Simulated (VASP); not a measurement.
# HfS2 in VASP: further runs

HfS2 is run at these levels: PBE+D3(BJ), PBE+D3(BJ)+U; tasks: single point.

All numbers are computed with VASP 6.6.1; they aren't measurements. Logs are shortened: lines on timing, memory, paths and dates and some standing lists are left out, and cuts for length are marked.

## (1) The cell of the first run

The cell holds a slab with vacuum, 3 atoms: a = 3.836 Å, b = 3.836 Å, c = 32.000 Å, α = 90.00°, β = 90.00°, γ = 120.00°.

## (2) Single point, PBE+D3(BJ)

Contents of INCAR:

```
SYSTEM = HfS2
  PREC = Accurate
  ENCUT = 400
  EDIFF = 1E-6
  ISMEAR = 0
  SIGMA = 0.02
  LREAL = .FALSE.
  LASPH = .TRUE.
  NELM = 120
  ALGO = Normal
  ISIF = 2
  LWAVE = .FALSE.
  LCHARG = .FALSE.
  LDIPOL = .TRUE.
  IDIPOL = 3
  DIPOL = 0.5 0.5 0.500
  GGA = PE
  IVDW = 12
  NBANDS = 18
  GGA_COMPAT = .FALSE.
  NELMDL = -8
```

Contents of KPOINTS:

```
regular mesh
0
G
  9 9 1
  0 0 0
```

Contents of POSCAR:

```
HfS2
1.0
    3.8360000000      0.0000000000      0.0000000000
   -1.9180000000      3.3220734489      0.0000000000
    0.0000000000      0.0000000000     32.0000000000
Hf S
1 2
Direct
    0.0000000000      0.0000000000      0.5000000000
    0.3333333333      0.6666666667      0.5454843750
    0.6666666667      0.3333333333      0.4545156250
```

Potentials or basis: VASP PAW PBE potentials, release 64 (Hf_pv, S).

Run with:

```sh
cat potpaw_PBE.64/Hf_pv/POTCAR potpaw_PBE.64/S/POTCAR > POTCAR
mpirun -np 1 vasp_std > vasp.out
```

OUTCAR:

```text
SYSTEM = HfS2
   PREC = Accurate
   ENCUT = 400
   EDIFF = 1E-6
   ISMEAR = 0
   LREAL = .FALSE.
   LASPH = .TRUE.
   NELM = 120
   ISIF = 2
   GGA = PE
   IVDW = 12
   NELMDL = -8
 IVDW          = 12

 ion  position               nearest neighbor table
   1  0.000  0.000  0.500-   2 2.65   3 2.65   2 2.65   3 2.65   3 2.65   2 2.65
   2  0.333  0.667  0.545-   1 2.65   1 2.65   1 2.65
   3  0.667  0.333  0.455-   1 2.65   1 2.65   1 2.65

  LATTYP: Found a hexagonal cell.
 ALAT       =     3.8360000000
 C/A-ratio  =     8.3420229406

  Lattice vectors:

 A1 = (   3.8360000000,   0.0000000000,   0.0000000000)
 A2 = (  -1.9180000000,   3.3220734489,   0.0000000000)
 A3 = (   0.0000000000,   0.0000000000,  32.0000000000)

Analysis of symmetry for initial positions (statically):
=====================================================================
 Subroutine PRICEL returns:
 Original cell was already a primitive cell.

 Routine SETGRP: Setting up the symmetry group for a
 hexagonal supercell.

 Subroutine GETGRP returns: Found 12 space group operations
 (whereof 12 operations were pure point group operations)
 out of a pool of 24 trial point group operations.

The static configuration has the point symmetry D_3d.

Analysis of symmetry for dynamics (positions and initial velocities):
=====================================================================
 Subroutine PRICEL returns:
 Original cell was already a primitive cell.

 Routine SETGRP: Setting up the symmetry group for a
 hexagonal supercell.

 Subroutine GETGRP returns: Found 12 space group operations
 (whereof 12 operations were pure point group operations)
 out of a pool of 24 trial point group operations.

The dynamic configuration has the point symmetry D_3d.

 Subroutine INISYM returns: Found 12 space group operations
 (whereof 12 operations are pure point group operations),
 and found     1 'primitive' translations

----------------------------------------------------------------------------------------

                                     Primitive cell

  volume of cell :     407.7912

  direct lattice vectors                    reciprocal lattice vectors
     3.836000000  0.000000000  0.000000000     0.260688217  0.150508412  0.000000000
    -1.918000000  3.322073449  0.000000000     0.000000000  0.301016824  0.000000000
     0.000000000  0.000000000 32.000000000     0.000000000  0.000000000  0.031250000

  length of vectors
     3.836000000  3.836000000 32.000000000     0.301016824  0.301016824  0.031250000

  position of ions in fractional coordinates (direct lattice)
[... 76 lines left out ...]
   POTIM  = 0.5000    time-step for ionic-motion
   TEBEG  =    0.0;   TEEND  =   0.0 temperature during run
   PSTRESS=    0.0 pullay stress
   NELECT =      22.0000    total number of electrons
   NUPDOWN=      -1.0000    fix difference up-down
   EMIN   =  10.00;   EMAX   =-10.00  energy-range for DOS
   EFERMI =   0.00;   METHOD = LEGACY
   ISMEAR =     0;   SIGMA  =   0.02  broadening in eV -4-tet -1-fermi 0-gaus
   EFERMI_NEDOS =   21; number of points for ismear=-14 and -15
   IALGO  =     38    algorithm
   IMIX   =      4    mixing-type and parameters
     AMIX     =   0.40;   BMIX     =  1.00
     AMIX_MAG =   1.60;   BMIX_MAG =  1.00
  volume/ion in A,a.u.               =     135.93       917.30
  Fermi-wavevector in a.u.,A,eV,Ry     =   0.618590  1.168966  5.206324  0.382654
  Thomas-Fermi vector in A             =   1.677086
   LORBIT       =      0    0 simple, 1 ext, 2 COOP (PROOUT), +10 PAW based schemes
   GGA     = PE    functional components
   LHFCALC =     F    Hartree Fock is set to
   AEXX    =    0.0000 exact exchange contribution
   IVDW    =    12    specifies the selected vdW correction
   LEPSILON=     F    determine dielectric tensor
   LRPA    =     F    only Hartree local field effects (RPA)
 non-spin polarized calculation
 Gauss-broadening in eV      SIGMA  =   0.02
  energy-cutoff  :      400.00
  volume of cell :      407.79
 maximum number of plane-waves:      7437
 NGX is ok and might be reduce to    28
   NGX = 13   NGY = 13   NGZ =105

 number of electron      22.0000004 magnetization

 dipolmoment           0.000000      0.000000     -0.000000 electrons x Angstroem

 Free energy of the ion-electron system (eV)
  ---------------------------------------------------
  ext. energy  EPLUGINS =         0.00000000
  ---------------------------------------------------
  free energy    TOTEN  =       -22.65254173 eV

  energy without entropy =      -22.65254173  energy(sigma->0) =      -22.65254173

 E-fermi :  -4.8800     XC(G=0):  -2.0003

 val. band max:       -5.0630017650   @ k =   0.0000   0.0000   0.0000
 cond. band min:      -3.4772220508   @ k =   0.4444   0.0000   0.0000
 fundamental gap:      1.5857797142
 Fermi energy:        -4.8800288939

 k-point     1 :       0.0000    0.0000    0.0000
  band No.  band energies     occupation
      1     -36.0458      2.00000
      2     -35.9493      2.00000
      3     -35.9493      2.00000
      4     -17.1690      2.00000
      5     -16.0299      2.00000
      6      -8.4197      2.00000
[... 229 lines left out ...]
      5     -16.0499      2.00000
      6      -8.3381      2.00000
[... 10 lines left out ...]
     17       2.3600      0.00000
     18       3.7678      0.00000

------------------------ aborting loop because EDIFF is reached ----------------------------------------

 vacuum level on the upper side and lower side of the slab       (xc-potential included)        -0.009        -0.009

 Edisp (eV)   -0.60099

 E8    (eV) :    -0.2755

  FORCE on cell =-STRESS in cart. coord.  units (eV):
  Direction    XX          YY          ZZ          XY          YZ          ZX
  --------------------------------------------------------------------------------------
  -------------------------------------------------------------------------------------
  Total      -5.56201    -5.56201    -2.99886     0.00000     0.00000    -0.00000
  in kB     -21.85267   -21.85267   -11.78228     0.00000     0.00000    -0.00000
  external pressure =      -18.50 kB  Pullay stress =        0.00 kB

 VOLUME and BASIS-vectors are now :
 -----------------------------------------------------------------------------
  energy-cutoff  :      400.00
  volume of cell :      407.79
      direct lattice vectors                 reciprocal lattice vectors
     3.836000000  0.000000000  0.000000000     0.260688217  0.150508412  0.000000000
    -1.918000000  3.322073449  0.000000000     0.000000000  0.301016824  0.000000000
     0.000000000  0.000000000 32.000000000     0.000000000  0.000000000  0.031250000

 POSITION                                       TOTAL-FORCE (eV/Angst)
 -----------------------------------------------------------------------------------
      0.00000      0.00000     16.00000        -0.000000      0.000000      0.000000
     -0.00000      2.21472     17.45550         0.000000      0.000000     -1.022919
      1.91800      1.10736     14.54450        -0.000000     -0.000000      1.022919
 -----------------------------------------------------------------------------------
    total drift:                               -0.000000     -0.000000      0.000000

  FREE ENERGIE OF THE ION-ELECTRON SYSTEM (eV)
  ---------------------------------------------------
  free  energy   TOTEN  =       -23.2535283643 eV

  energy  without entropy=      -23.2535283643  energy(sigma->0) =      -23.25352836

 vacuum level on the upper side and lower side of the slab         1.611         1.611
```

OSZICAR:

```text
N       E                     dE             d eps       ncg     rms          rms(c)
DAV:   1     0.993409728029E+02    0.99341E+02   -0.79015E+03   552   0.678E+02
DAV:   2    -0.979348832719E+01   -0.10913E+03   -0.10591E+03   584   0.144E+02
DAV:   3    -0.246857728240E+02   -0.14892E+02   -0.14844E+02   546   0.531E+01
[... 17 lines left out ...]
DAV:  21    -0.226525253140E+02   -0.21070E-04   -0.27169E-07   460   0.222E-03    0.389E-03
DAV:  22    -0.226525365923E+02   -0.11278E-04   -0.32994E-07   468   0.147E-03    0.341E-03
DAV:  23    -0.226525395075E+02   -0.29151E-05   -0.40971E-08   460   0.676E-04    0.126E-03
DAV:  24    -0.226525412095E+02   -0.17020E-05   -0.27195E-08   416   0.438E-04    0.777E-04
DAV:  25    -0.226525417285E+02   -0.51903E-06   -0.44319E-09   392   0.189E-04
   1 F= -.23253528E+02 E0= -.23253528E+02  d E =-.124602E-39
```

Wall time 1.8 min (1 thread of Intel Xeon Platinum 8375C at 2.90GHz (Ice Lake), shared host); peak memory 0.4 GiB.

Results:

- Free energy: -23.2535 eV
- Largest force: 1.023 eV/Å
- Band gap on the k mesh: 1.59 eV (least direct gap 2.10 eV)
- Dispersion energy per atom: -0.200 eV

Forces on the atoms (eV/Å):
```
Hf   0.000  0.000  0.000
S    0.000  0.000 -1.023
S    0.000  0.000  1.023
```

Levels at points of the mesh, in eV from the valence-band top:
| k point | band 7 | band 8 | band 9 | band 10 | band 11 | band 12 | band 13 | band 14 | band 15 | band 16 |
| --- | --- | --- | --- | --- | --- | --- | --- | --- | --- | --- |
| (0.00, 0.00, 0.00) | -2.28 | -2.28 | -0.46 | 0.00 | 0.00 | 2.10 | 2.10 | 2.74 | 5.16 | 5.41 |

Caveat: spin-orbit coupling is left out, which moves the levels of the heavy elements.

## (3) Single point, PBE+D3(BJ)

Contents of INCAR:

```
SYSTEM = HfS2
  ALGO = Normal
  DIPOL = 0.5 0.5 0.500
  EDIFF = 1E-6
  ENCUT = 400
  GGA = PE
  GGA_COMPAT = .FALSE.
  IDIPOL = 3
  ISIF = 2
  ISMEAR = 0
  IVDW = 12
  LASPH = .TRUE.
  LCHARG = .FALSE.
  LDIPOL = .TRUE.
  LREAL = .FALSE.
  LWAVE = .FALSE.
  NBANDS = 18
  NELM = 120
  NELMDL = -8
  PREC = Accurate
  SIGMA = 0.02
```

Contents of KPOINTS:

```
k-points
0
G
  9 9 1
  0 0 0
```

Contents of POSCAR:

```
HfS2
1.0
    3.8360000000      0.0000000000      0.0000000000
   -1.9180000000      3.3220734489      0.0000000000
    0.0000000000      0.0000000000     32.0000000000
Hf S
1 2
Direct
    0.0000000000      0.0000000000      0.5000000000
    0.3333333333      0.6666666667      0.5478437500
    0.6666666667      0.3333333333      0.4521562500
```

Potentials or basis: VASP PAW PBE potentials, release 64 (Hf_pv, S).

Run with:

```sh
cat potpaw_PBE.64/Hf_pv/POTCAR potpaw_PBE.64/S/POTCAR > POTCAR
mpirun -np 1 vasp_std > vasp.out
```

OUTCAR:

```text
SYSTEM = HfS2
   EDIFF = 1E-6
   ENCUT = 400
   GGA = PE
   ISIF = 2
   ISMEAR = 0
   IVDW = 12
   LASPH = .TRUE.
   LREAL = .FALSE.
   NELM = 120
   NELMDL = -8
   PREC = Accurate
 IVDW          = 12

 ion  position               nearest neighbor table
   1  0.000  0.000  0.500-   2 2.69   3 2.69   2 2.69   3 2.69   3 2.69   2 2.69
   2  0.333  0.667  0.548-   1 2.69   1 2.69   1 2.69
   3  0.667  0.333  0.452-   1 2.69   1 2.69   1 2.69

  LATTYP: Found a hexagonal cell.
 ALAT       =     3.8360000000
 C/A-ratio  =     8.3420229406

  Lattice vectors:

 A1 = (   3.8360000000,   0.0000000000,   0.0000000000)
 A2 = (  -1.9180000000,   3.3220734489,   0.0000000000)
 A3 = (   0.0000000000,   0.0000000000,  32.0000000000)

Analysis of symmetry for initial positions (statically):
=====================================================================
 Subroutine PRICEL returns:
 Original cell was already a primitive cell.

 Routine SETGRP: Setting up the symmetry group for a
 hexagonal supercell.

 Subroutine GETGRP returns: Found 12 space group operations
 (whereof 12 operations were pure point group operations)
 out of a pool of 24 trial point group operations.

The static configuration has the point symmetry D_3d.

Analysis of symmetry for dynamics (positions and initial velocities):
=====================================================================
 Subroutine PRICEL returns:
 Original cell was already a primitive cell.

 Routine SETGRP: Setting up the symmetry group for a
 hexagonal supercell.

 Subroutine GETGRP returns: Found 12 space group operations
 (whereof 12 operations were pure point group operations)
 out of a pool of 24 trial point group operations.

The dynamic configuration has the point symmetry D_3d.

 Subroutine INISYM returns: Found 12 space group operations
 (whereof 12 operations are pure point group operations),
 and found     1 'primitive' translations

----------------------------------------------------------------------------------------

                                     Primitive cell

  volume of cell :     407.7912

  direct lattice vectors                    reciprocal lattice vectors
     3.836000000  0.000000000  0.000000000     0.260688217  0.150508412  0.000000000
    -1.918000000  3.322073449  0.000000000     0.000000000  0.301016824  0.000000000
     0.000000000  0.000000000 32.000000000     0.000000000  0.000000000  0.031250000

  length of vectors
     3.836000000  3.836000000 32.000000000     0.301016824  0.301016824  0.031250000

  position of ions in fractional coordinates (direct lattice)
     0.000000000  0.000000000  0.500000000
     0.333333333  0.666666667  0.547843750
     0.666666667  0.333333333  0.452156250

  ion indices of the primitive-cell ions
   primitive index   ion index
                 1           1
                 2           2
                 3           3

----------------------------------------------------------------------------------------

 KPOINTS: k-points

Automatic generation of k-mesh.
 Grid dimensions read from file:
 generate k-points for:    9    9    1

 Generating k-lattice:

  Cartesian coordinates                     Fractional coordinates (reciprocal lattice)
     0.028965357  0.016723157  0.000000000     0.111111111  0.000000000  0.000000000
[... 28 lines left out ...]
   k-points           NKPTS =     12   k-points in BZ     NKDIM =     12   number of bands    NBANDS=     18
   number of dos      NEDOS =    301   number of ions     NIONS =      3
   total plane-waves  NPLWV = 164640
   dimension x,y,z NGX =    28 NGY =   28 NGZ =  210
   dimension x,y,z NGXF=    56 NGYF=   56 NGZF=  420
   ions per type =               1   2
   NGX,Y,Z   is equivalent  to a cutoff of  12.13, 12.13, 10.91 a.u.
   NGXF,Y,Z  is equivalent  to a cutoff of  24.27, 24.27, 21.82 a.u.
 SYSTEM =  HfS2
   PREC   = accura    normal or accurate (medium, high low for compatibility)
   ISTART =      0    job   : 0-new  1-cont  2-samecut
   ICHARG =      2    charge: 1-file 2-atom 10-const
   ISPIN  =      1    spin polarized calculation?
   LNONCOLLINEAR =      F non collinear calculations
   LSORBIT =      F    spin-orbit coupling
   LASPH  =      T    aspherical Exc in radial PAW
   ENCUT  =  400.0 eV  29.40 Ry    5.42 a.u.   6.26  6.26 52.18*2*pi/ulx,y,z
   NELM   =    120;   NELMIN=  2; NELMDL= -8     # of ELM steps
   EDIFF  = 0.1E-05   stopping-criterion for ELM
   LREAL  =      F    real-space projection
   EDIFFG = 0.1E-04   stopping-criterion for IOM
   NSW    =      0    number of steps for IOM
   IBRION =     -1    ionic relax: 0-MD 1-quasi-New 2-CG
   NFREE  =      0    steps in history (QN), initial steepest desc. (CG)
   ISIF   =      2    stress and relaxation
   ISYM   =      2    0-nonsym 1-usesym 2-fastsym
   POTIM  = 0.5000    time-step for ionic-motion
   TEBEG  =    0.0;   TEEND  =   0.0 temperature during run
   PSTRESS=    0.0 pullay stress
   NELECT =      22.0000    total number of electrons
   NUPDOWN=      -1.0000    fix difference up-down
   EMIN   =  10.00;   EMAX   =-10.00  energy-range for DOS
   EFERMI =   0.00;   METHOD = LEGACY
   ISMEAR =     0;   SIGMA  =   0.02  broadening in eV -4-tet -1-fermi 0-gaus
   EFERMI_NEDOS =   21; number of points for ismear=-14 and -15
   IALGO  =     38    algorithm
   IMIX   =      4    mixing-type and parameters
     AMIX     =   0.40;   BMIX     =  1.00
     AMIX_MAG =   1.60;   BMIX_MAG =  1.00
  volume/ion in A,a.u.               =     135.93       917.30
  Fermi-wavevector in a.u.,A,eV,Ry     =   0.618590  1.168966  5.206324  0.382654
  Thomas-Fermi vector in A             =   1.677086
   LORBIT       =      0    0 simple, 1 ext, 2 COOP (PROOUT), +10 PAW based schemes
   GGA     = PE    functional components
   LHFCALC =     F    Hartree Fock is set to
   AEXX    =    0.0000 exact exchange contribution
   IVDW    =    12    specifies the selected vdW correction
   LEPSILON=     F    determine dielectric tensor
   LRPA    =     F    only Hartree local field effects (RPA)
 non-spin polarized calculation
 Gauss-broadening in eV      SIGMA  =   0.02
  energy-cutoff  :      400.00
  volume of cell :      407.79
 maximum number of plane-waves:      7437
 NGX is ok and might be reduce to    28
   NGX = 13   NGY = 13   NGZ =105

 dipolmoment           0.000000      0.000000      0.000000 electrons x Angstroem

 number of electron      22.0000004 magnetization

 dipolmoment           0.000000      0.000000     -0.000000 electrons x Angstroem

 Free energy of the ion-electron system (eV)
  ---------------------------------------------------
  ext. energy  EPLUGINS =         0.00000000
  ---------------------------------------------------
  free energy    TOTEN  =       -22.45806377 eV

  energy without entropy =      -22.45806377  energy(sigma->0) =      -22.45806377

 E-fermi :  -4.8103     XC(G=0):  -2.0255

 val. band max:       -5.0133054570   @ k =   0.0000   0.0000   0.0000
 cond. band min:      -3.6181676621   @ k =   0.4444   0.0000   0.0000
 fundamental gap:      1.3951377949
 Fermi energy:        -4.8103245791

 k-point     1 :       0.0000    0.0000    0.0000
  band No.  band energies     occupation
      1     -36.1634      2.00000
      2     -36.0912      2.00000
      3     -36.0912      2.00000
      4     -17.0154      2.00000
      5     -16.0437      2.00000
      6      -8.4353      2.00000
[... 229 lines left out ...]
      5     -15.9749      2.00000
      6      -8.2002      2.00000
[... 10 lines left out ...]
     17       1.9668      0.00000
     18       3.5215      0.00000

------------------------ aborting loop because EDIFF is reached ----------------------------------------

 vacuum level on the upper side and lower side of the slab       (xc-potential included)        -0.006        -0.006

 Edisp (eV)   -0.59099

 E8    (eV) :    -0.2710

  FORCE on cell =-STRESS in cart. coord.  units (eV):
  Direction    XX          YY          ZZ          XY          YZ          ZX
  --------------------------------------------------------------------------------------
  -------------------------------------------------------------------------------------
  Total      -6.43520    -6.43520    -5.15500    -0.00000     0.00000     0.00000
  in kB     -25.28336   -25.28336   -20.25357    -0.00000     0.00000     0.00000
  external pressure =      -23.61 kB  Pullay stress =        0.00 kB

 VOLUME and BASIS-vectors are now :
 -----------------------------------------------------------------------------
  energy-cutoff  :      400.00
  volume of cell :      407.79
      direct lattice vectors                 reciprocal lattice vectors
     3.836000000  0.000000000  0.000000000     0.260688217  0.150508412  0.000000000
    -1.918000000  3.322073449  0.000000000     0.000000000  0.301016824  0.000000000
     0.000000000  0.000000000 32.000000000     0.000000000  0.000000000  0.031250000

 POSITION                                       TOTAL-FORCE (eV/Angst)
 -----------------------------------------------------------------------------------
      0.00000      0.00000     16.00000        -0.000000      0.000000      0.000000
     -0.00000      2.21472     17.53100         0.000000     -0.000000     -1.676969
      1.91800      1.10736     14.46900        -0.000000      0.000000      1.676969
 -----------------------------------------------------------------------------------
    total drift:                               -0.000000      0.000000      0.000000

  FREE ENERGIE OF THE ION-ELECTRON SYSTEM (eV)
  ---------------------------------------------------
  free  energy   TOTEN  =       -23.0490499382 eV

  energy  without entropy=      -23.0490499382  energy(sigma->0) =      -23.04904994

 vacuum level on the upper side and lower side of the slab         1.624         1.624
```

stdout:

```text
POSCAR found type information on POSCAR HfS
 POSCAR found :  2 types and       3 ions
 scaLAPACK will be used
 LDA part: xc-table for (Slater+PW92), standard interpolation
 POSCAR, INCAR and KPOINTS ok, starting setup
 FFT: planning ... GRIDC
 FFT: planning ... GRID_SOFT
 FFT: planning ... GRID
 WAVECAR not read
 entering main loop
```

Wall time 1.8 min (1 thread of Intel Xeon Platinum 8375C at 2.90GHz (Ice Lake), shared host); peak memory 0.41 GiB.

What came out:

```yaml
Free_energy: -23.0490 eV
Largest_force: 1.677 eV/Å
Band_gap_on_the_k_mesh: 1.40 eV (least direct gap 2.05 eV)
Dispersion_energy_per_atom: -0.197 eV
```

Forces on the atoms (eV/Å):
```
Hf   0.000  0.000  0.000
S    0.000  0.000 -1.677
S    0.000  0.000  1.677
```

Caveat: spin-orbit coupling is left out, which moves the levels of the heavy elements.

(Continued in part 2 of 2.)
